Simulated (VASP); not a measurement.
Here is a VASP 6.6.1 calculation.

File INCAR:

```
SYSTEM = InP
ALGO     = Normal         ! electronic algorithm
DIPOL    = 0.5 0.5 0.500
EDIFF    = 1E-6           ! SCF threshold, eV
ENCUT    = 400            ! plane-wave cutoff, eV
GGA      = PE             ! functional
GGA_COMPAT= .False.      
IDIPOL   = 3            
ISIF     = 2              ! what is computed and relaxed
ISMEAR   = 0              ! smearing method
IVDW     = 12             ! dispersion correction
LASPH    = .True.         ! aspherical terms in the spheres
LCHARG   = .True.         ! write CHGCAR
LDIPOL   = .True.       
LELF     = .True.         ! ELF
LREAL    = .False.        ! projectors in reciprocal space
LVACPOTAV= .True.       
LVHAR    = .True.       
LWAVE    = .False.        ! write WAVECAR
NBANDS   = 16             ! bands
NELM     = 120            ! most SCF steps
NELMDL   = -8           
PREC     = Accurate       ! precision mode
SIGMA    = 0.02           ! smearing width, eV
```

KPOINTS

```
k-points
0
Gamma
  9 9 1
  0 0 0
```

POSCAR

```
InP
1.0
    4.0080000000      0.0000000000      0.0000000000
   -2.0040000000      3.4710298184      0.0000000000
    0.0000000000      0.0000000000     28.0000000000
In P
1 1
Direct
    0.3333333333      0.6666666667      0.5101964286
    0.6666666667      0.3333333333      0.4898035714
```

Potentials or basis: VASP PAW PBE potentials, release 64 (In_d, P).

The run is started by

```bash
$ cat potpaw_PBE.64/In_d/POTCAR potpaw_PBE.64/P/POTCAR > POTCAR
$ mpirun -np 1 vasp_std > vasp.out
```

Problem. Predict the dispersion energy per atom.

Solution. -0.144 eV.

Problem. What does it give for the band gap on the k mesh?

Solution. 1.81 eV.

Problem. Estimate the largest force.

Solution. 0.310 eV/Å.

Forces in eV/Å, atoms in the order of the input:
```
In   0.000  0.000  0.310
P    0.000  0.000 -0.310
```

Caveat: spin-orbit coupling is left out, which moves the levels of the heavy elements.

Time and hardware: the PBE+D3(BJ) single point behind this (2 atoms in its input) needed 1.9 min on one MPI rank of Intel Xeon 8481C. The host was shared, so the time is rough.
